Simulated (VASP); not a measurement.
# ScAl2 (P1) in VASP: a series of runs

Runs on ScAl2. Level: r2SCAN. Tasks: single point.

Everything below comes from runs of VASP 6.6.1. Logs are shortened: lines on timing, memory, paths and dates and some standing lists are left out, and cuts for length are marked.

## 1. The cell of the first run

The typed cell holds 6 atoms: a = 5.287 Å, b = 5.322 Å, c = 5.314 Å, α = 60.73°, β = 61.00°, γ = 60.78°.

## 2. Single point, r2SCAN

File POSCAR:

```
ScAl2
1.0
   -0.0394514353      3.7305314630      3.7455902361
    3.7689344287     -0.0506590213      3.7567978222
    3.7709858887      3.7437905091     -0.0527104813
Sc Al
2 4
Direct
    0.5227941618      0.4986130679      0.4881348473
    0.7298280312      0.7588573922      0.7540102219
    0.1031493139      0.1186973092      0.1398684433
    0.6292448432      0.1420895101      0.0902557737
    0.1282378531      0.5969920162      0.1350130824
    0.1444938371      0.1635542221      0.6380465752
```

File INCAR.step1:

```
  PREC = Accurate
  ENCUT = 520
  ISMEAR = 0
  SIGMA = 0.1
  LREAL = False
  LASPH = True
  NELM = 80
  NBANDS = 26
  GGA = PE
  ALGO = Normal
  EDIFF = 1E-4
  LWAVE = True
  LCHARG = False
```

File INCAR.step2:

```
  PREC = Accurate
  ENCUT = 520
  EDIFF = 1E-6
  ISMEAR = 0
  SIGMA = 0.1
  LREAL = False
  LASPH = True
  NELM = 80
  ALGO = Normal
  ISIF = 2
  LWAVE = False
  LCHARG = True
  METAGGA = R2SCAN
  LMIXTAU = True
  LELF = True
  LVHAR = True
  NBANDS = 26
  ISTART = 1
```

File KPOINTS:

```
regular mesh
0
Gamma
  1 1 1
```

Potentials or basis: VASP PAW PBE potentials, release 64 (Sc_sv, Al).

On the command line:

```bash
$ cat potpaw_PBE.64/Sc_sv/POTCAR potpaw_PBE.64/Al/POTCAR > POTCAR
$ cp INCAR.step1 INCAR
$ mpirun -np 1 vasp_gam > vasp.out
$ cp INCAR.step2 INCAR
$ mpirun -np 1 vasp_gam > vasp.out
```

OUTCAR:

```text
PREC = Accurate
   ENCUT = 520
   EDIFF = 1E-6
   ISMEAR = 0
   LREAL = False
   LASPH = True
   NELM = 80
   ISIF = 2
   METAGGA = R2SCAN
   ISTART = 1

 ion  position               nearest neighbor table
   1  0.523  0.499  0.488-   6 2.89   5 2.98   4 2.99   3 3.00   5 3.15   2 3.16   6 3.17   3 3.18
                             4 3.18   4 3.19   5 3.19   2 3.22   2 3.25   3 3.33   6 3.39
   2  0.730  0.759  0.754-   6 2.94   6 3.01   4 3.04   4 3.05   3 3.09   5 3.11   3 3.15   5 3.15
                             1 3.16   3 3.20   5 3.21   1 3.22   1 3.25   4 3.26
   3  0.103  0.119  0.140-   6 2.47   4 2.58   5 2.60   4 2.72   5 2.73   6 2.89   1 3.00   2 3.09
                             2 3.15   1 3.18   2 3.20   1 3.33
   4  0.629  0.142  0.090-   5 2.57   3 2.58   6 2.63   3 2.72   6 2.80   5 2.81   1 2.99   2 3.04
                             2 3.05   1 3.18   1 3.19   2 3.26
   5  0.128  0.597  0.135-   6 2.54   4 2.57   3 2.60   3 2.73   4 2.81   6 2.88   1 2.98   2 3.11
                             1 3.15   2 3.15   1 3.19   2 3.21
   6  0.144  0.164  0.638-   3 2.47   5 2.54   4 2.63   4 2.80   5 2.88   3 2.89   1 2.89   2 2.94
                             2 3.01   1 3.17   1 3.39

  LATTYP: Found a triclinic cell.
 ALAT       =     9.2724111033
 B/A-ratio  =     0.5798730258
 C/A-ratio  =     0.8174333051
 COS(alpha) =     0.0007788698
 COS(beta)  =     0.4051682842
 COS(gamma) =     0.8689883493

  Lattice vectors:

 A1 = (  -3.7730373487,  -7.5382400395,   3.8622187848)
 A2 = (  -0.0020514600,  -3.7944495304,   3.8095083035)
 A3 = (  -7.5793717527,   0.0373999752,   0.0415028952)

Analysis of symmetry for initial positions (statically):
=====================================================================
 Subroutine PRICEL returns:
 Original cell was already a primitive cell.

 Routine SETGRP: Setting up the symmetry group for a
 triclinic supercell.

 Subroutine GETGRP returns: Found  1 space group operations
 (whereof  1 operations were pure point group operations)
 out of a pool of  2 trial point group operations.

The static configuration has the point symmetry C_1 .

Analysis of symmetry for dynamics (positions and initial velocities):
=====================================================================
 Subroutine PRICEL returns:
 Original cell was already a primitive cell.

 Routine SETGRP: Setting up the symmetry group for a
 triclinic supercell.

 Subroutine GETGRP returns: Found  1 space group operations
 (whereof  1 operations were pure point group operations)
 out of a pool of  2 trial point group operations.

The dynamic configuration has the point symmetry C_1 .

 Subroutine INISYM returns: Found  1 space group operations
 (whereof  1 operations are pure point group operations),
 and found     1 'primitive' translations

----------------------------------------------------------------------------------------

                                     Primitive cell

  volume of cell :     107.7119

  direct lattice vectors                    reciprocal lattice vectors
    -0.039451435  3.730531463  3.745590236    -0.130551922  0.133369626  0.132772119
     3.768934429 -0.050659021  3.756797822     0.132012759 -0.131113556  0.131976887
     3.770985889  3.743790509 -0.052710481     0.131875886  0.132437520 -0.130516050

  length of vectors
     5.286574281  5.321744351  5.314045572     0.229040820  0.228114077  0.227959175

  position of ions in fractional coordinates (direct lattice)
     0.522794162  0.498613068  0.488134847
     0.729828031  0.758857392  0.754010222
     0.103149314  0.118697309  0.139868443
     0.629244843  0.142089510  0.090255774
     0.128237853  0.596992016  0.135013082
     0.144493837  0.163554222  0.638046575

  ion indices of the primitive-cell ions
   primitive index   ion index
                 1           1
                 2           2
                 3           3
                 4           4
                 5           5
                 6           6

----------------------------------------------------------------------------------------

 KPOINTS: regular mesh

Automatic generation of k-mesh.
 Grid dimensions read from file:
 generate k-points for:    1    1    1

 Generating k-lattice:

  Cartesian coordinates                     Fractional coordinates (reciprocal lattice)
    -0.130551922  0.133369626  0.132772119     1.000000000 -0.000000000 -0.000000000
     0.132012759 -0.131113556  0.131976887     0.000000000  1.000000000 -0.000000000
     0.131875886  0.132437520 -0.130516050     0.000000000 -0.000000000  1.000000000

  Length of vectors
     0.229040820  0.228114077  0.227959175

  Shift w.r.t. Gamma in fractional coordinates (k-lattice)
     0.000000000  0.000000000  0.000000000

 Subroutine IBZKPT returns following result:
 ===========================================

 Found      1 irreducible k-points:

 Following reciprocal coordinates:
            Coordinates               Weight
  0.000000  0.000000  0.000000      1.000000
   k-points           NKPTS =      1   k-points in BZ     NKDIM =      1   number of bands    NBANDS=     26
   number of dos      NEDOS =    301   number of ions     NIONS =      6
   total plane-waves  NPLWV =  64000
   dimension x,y,z NGX =    40 NGY =   40 NGZ =   40
   dimension x,y,z NGXF=    80 NGYF=   80 NGZF=   80
   ions per type =               2   4
   NGX,Y,Z   is equivalent  to a cutoff of  12.58, 12.50, 12.51 a.u.
   NGXF,Y,Z  is equivalent  to a cutoff of  25.16, 24.99, 25.03 a.u.
 SYSTEM =  unknown system
   PREC   = accura    normal or accurate (medium, high low for compatibility)
   ISTART =      1    job   : 0-new  1-cont  2-samecut
   ICHARG =      0    charge: 1-file 2-atom 10-const
   ISPIN  =      1    spin polarized calculation?
   LNONCOLLINEAR =      F non collinear calculations
   LSORBIT =      F    spin-orbit coupling
   LASPH  =      T    aspherical Exc in radial PAW
   ENCUT  =  520.0 eV  38.22 Ry    6.18 a.u.   9.83  9.89  9.88*2*pi/ulx,y,z
   NELM   =     80;   NELMIN=  2; NELMDL=  0     # of ELM steps
   EDIFF  = 0.1E-05   stopping-criterion for ELM
   LREAL  =      F    real-space projection
   EDIFFG = 0.1E-04   stopping-criterion for IOM
   NSW    =      0    number of steps for IOM
   IBRION =     -1    ionic relax: 0-MD 1-quasi-New 2-CG
   NFREE  =      0    steps in history (QN), initial steepest desc. (CG)
   ISIF   =      2    stress and relaxation
   ISYM   =      2    0-nonsym 1-usesym 2-fastsym
   POTIM  = 0.5000    time-step for ionic-motion
   TEBEG  =    0.0;   TEEND  =   0.0 temperature during run
   PSTRESS=    0.0 pullay stress
   NELECT =      34.0000    total number of electrons
   NUPDOWN=      -1.0000    fix difference up-down
   EMIN   =  10.00;   EMAX   =-10.00  energy-range for DOS
   EFERMI =   0.00;   METHOD = LEGACY
   ISMEAR =     0;   SIGMA  =   0.10  broadening in eV -4-tet -1-fermi 0-gaus
   EFERMI_NEDOS =   21; number of points for ismear=-14 and -15
   IALGO  =     38    algorithm
   IMIX   =      4    mixing-type and parameters
     AMIX     =   0.40;   BMIX     =  1.00
     AMIX_MAG =   1.60;   BMIX_MAG =  1.00
  volume/ion in A,a.u.               =      17.95       121.15
  Fermi-wavevector in a.u.,A,eV,Ry     =   1.114671  2.106422 16.905114  1.242491
  Thomas-Fermi vector in A             =   2.251268
   LORBIT       =      0    0 simple, 1 ext, 2 COOP (PROOUT), +10 PAW based schemes
   METAGGA = R2SCAN    functional components
   LHFCALC =     F    Hartree Fock is set to
   AEXX    =    0.0000 exact exchange contribution
   IVDW    =     0    specifies the selected vdW correction
   LEPSILON=     F    determine dielectric tensor
   LRPA    =     F    only Hartree local field effects (RPA)
 non-spin polarized calculation
 Gauss-broadening in eV      SIGMA  =   0.10
  energy-cutoff  :      520.00
  volume of cell :      107.71
 maximum number of plane-waves:      1431
 NGX is ok and might be reduce to    40
   NGX = 19   NGY = 19   NGZ = 19

 number of electron      33.9999999 magnetization

 Free energy of the ion-electron system (eV)
  ---------------------------------------------------
  ext. energy  EPLUGINS =         0.00000000
  ---------------------------------------------------
  free energy    TOTEN  =       -50.73949276 eV

  energy without entropy =      -50.62665890  energy(sigma->0) =      -50.68307583

 E-fermi :   4.7123     XC(G=0): -10.9190

 val. band max:        4.7117194347   @ k =   0.0000   0.0000   0.0000
 cond. band min:       4.7129186072   @ k =   0.0000   0.0000   0.0000
 fundamental gap:      0.0011991725
 Fermi energy:         4.7123190213

 k-point     1 :       0.0000    0.0000    0.0000
  band No.  band energies     occupation
      1     -45.4387      2.00000
      2     -45.3889      2.00000
      3     -23.1939      2.00000
      4     -23.1767      2.00000
      5     -23.1242      2.00000
      6     -23.0601      2.00000
[... 18 lines left out ...]
     25       9.8096      0.00000
     26       9.8630      0.00000

------------------------ aborting loop because EDIFF is reached ----------------------------------------

  FORCE on cell =-STRESS in cart. coord.  units (eV):
  Direction    XX          YY          ZZ          XY          YZ          ZX
  --------------------------------------------------------------------------------------
  -------------------------------------------------------------------------------------
  Total        0.9811161      2.1740378      1.2964250      0.5682631      0.5785569      0.7677030
  in kB       14.5937650     32.3380667     19.2838772      8.4527186      8.6058352     11.4193180
  external PRESSURE =      22.0719030 kB  Pullay stress =       0.0000000 kB

 VOLUME and BASIS-vectors are now :
 -----------------------------------------------------------------------------
  energy-cutoff  :      520.00
  volume of cell :      107.71
      direct lattice vectors                 reciprocal lattice vectors
    -0.039451435  3.730531463  3.745590236    -0.130551922  0.133369626  0.132772119
     3.768934429 -0.050659021  3.756797822     0.132012759 -0.131113556  0.131976887
     3.770985889  3.743790509 -0.052710481     0.131875886  0.132437520 -0.130516050

 POSITION                                       TOTAL-FORCE (eV/Angst)
 -----------------------------------------------------------------------------------
      3.69936      3.75252      3.80563         0.154160     -0.339694     -0.567364
      5.67465      5.50706      5.54477        -0.519404      0.703529      0.212196
      0.97073      0.90243      0.82490         0.329342      0.187058      0.477787
      0.85105      2.67812      2.88594         0.730503      0.581984     -0.007284
      2.75410      0.95361      2.71599         0.267525     -0.231067      0.822996
      3.01679      2.91947      1.12202        -0.962127     -0.901811     -0.938331
 -----------------------------------------------------------------------------------
    total drift:                               -0.000035      0.000831     -0.001954

  FREE ENERGIE OF THE ION-ELECTRON SYSTEM (eV)
  ---------------------------------------------------
  free  energy   TOTEN  =       -50.7394927646 eV

  energy  without entropy=      -50.6266589014  energy(sigma->0) =      -50.68307583
```

Run time: 39 s. Hardware: 1 thread of AMD EPYC 7R43 (Zen 3), shared host; peak memory 0.2 GiB.

What came out:

| Property | Result |
| --- | --- |
| Free energy | -50.7395 eV |
| Pressure | 2.2 GPa |
| Largest force | 1.618 eV/Å |
| Band gap on the k mesh | zero (filled and empty bands touch) |

Forces in eV/Å, atoms in the order of the input:
```
Sc   0.154 -0.340 -0.567
Sc  -0.519  0.704  0.212
Al   0.329  0.187  0.478
Al   0.731  0.582 -0.007
Al   0.268 -0.231  0.823
Al  -0.962 -0.902 -0.938
```

Stress tensor (GPa, compression positive):
```
1.46 0.85 1.14
0.85 3.23 0.86
1.14 0.86 1.93
```

Caveat: the k points lie up to 1.44 Å⁻¹ apart; the PAW data sets were made with another functional, which shifts forces and pressure a little.

## 3. Single point, r2SCAN

POSCAR is that of step 2.

File INCAR.step1:

```
  ALGO = Normal
  EDIFF = 1E-4
  ENCUT = 520
  GGA = PE
  ISMEAR = 0
  LASPH = T
  LCHARG = F
  LREAL = F
  LWAVE = T
  NBANDS = 26
  NELM = 60
  PREC = Accurate
  SIGMA = 0.1
```

File INCAR.step2:

```
  ALGO = Normal
  EDIFF = 1E-6
  ENCUT = 520
  ISIF = 2
  ISMEAR = 0
  ISTART = 1
  LASPH = T
  LCHARG = T
  LELF = T
  LMIXTAU = T
  LREAL = F
  LVHAR = T
  LWAVE = F
  METAGGA = R2SCAN
  NBANDS = 26
  NELM = 60
  PREC = Accurate
  SIGMA = 0.1
```

File KPOINTS:

```
k-points
0
Gamma
  2 2 2
```

Potentials or basis: VASP PAW PBE potentials, release 64 (Sc_sv, Al).

On the command line:

```bash
$ cat potpaw_PBE.64/Sc_sv/POTCAR potpaw_PBE.64/Al/POTCAR > POTCAR
$ cp INCAR.step1 INCAR
$ mpirun -np 1 vasp_std > vasp.out
$ cp INCAR.step2 INCAR
$ mpirun -np 1 vasp_std > vasp.out
```

Run time: 2 min. Hardware: 1 thread of AMD EPYC 7R43 (Zen 3), shared host; peak memory 0.21 GiB.

It converged, with:

```
Free energy            : -51.9773 eV
Pressure               : 2.8 GPa
Largest force          : 1.682 eV/Å
Band gap on the k mesh : zero (band 17 reaches 7.37 eV, above the bottom of band 18 at 4.93 eV)
```

Forces on the atoms (eV/Å):
```
Sc   0.106 -0.083 -0.027
Sc  -0.011  0.237  0.076
Al   0.498  1.319  0.160
Al  -0.031  0.293 -0.656
Al   0.773 -1.106  1.004
Al  -1.335 -0.660 -0.556
```

Stress tensor (GPa, compression positive):
```
2.10 1.57 0.61
1.57 3.66 1.38
0.61 1.38 2.78
```

Levels at points of the mesh, in eV from the Fermi level:
| k point | band 14 | band 15 | band 16 | band 17 | band 18 | band 19 | band 20 | band 21 | band 22 | band 23 |
| --- | --- | --- | --- | --- | --- | --- | --- | --- | --- | --- |
| (0.00, 0.00, 0.00) | -3.04 | -2.83 | -2.77 | -2.00 | -1.99 | -0.05 | 1.80 | 1.82 | 1.99 | 3.04 |
| (0.50, 0.00, 0.00) | -2.47 | -2.30 | -0.57 | -0.38 | -0.22 | 1.16 | 1.25 | 1.52 | 2.37 | 3.03 |
| (0.00, 0.50, 0.00) | -2.62 | -2.38 | -0.67 | -0.49 | -0.27 | 1.49 | 1.62 | 1.83 | 2.76 | 2.96 |
| (0.50, 0.50, 0.00) | -4.17 | -0.15 | 0.13 | 0.41 | 0.56 | 0.64 | 0.73 | 0.81 | 1.01 | 3.07 |
| (0.00, 0.00, 0.50) | -2.56 | -2.38 | -0.60 | -0.50 | -0.36 | 1.46 | 1.65 | 1.87 | 2.69 | 2.90 |
| (0.50, 0.00, 0.50) | -4.14 | -0.22 | 0.07 | 0.43 | 0.51 | 0.62 | 0.81 | 0.90 | 1.00 | 3.08 |
| (0.00, 0.50, 0.50) | -4.14 | -0.21 | 0.10 | 0.45 | 0.57 | 0.58 | 0.71 | 0.86 | 1.05 | 3.04 |
| (0.50, 0.50, 0.50) | -2.51 | -2.48 | -0.62 | -0.43 | -0.33 | 1.45 | 1.58 | 1.96 | 2.79 | 2.99 |

Caveat: the k points lie up to 0.72 Å⁻¹ apart; the PAW data sets were made with another functional, which shifts forces and pressure a little.
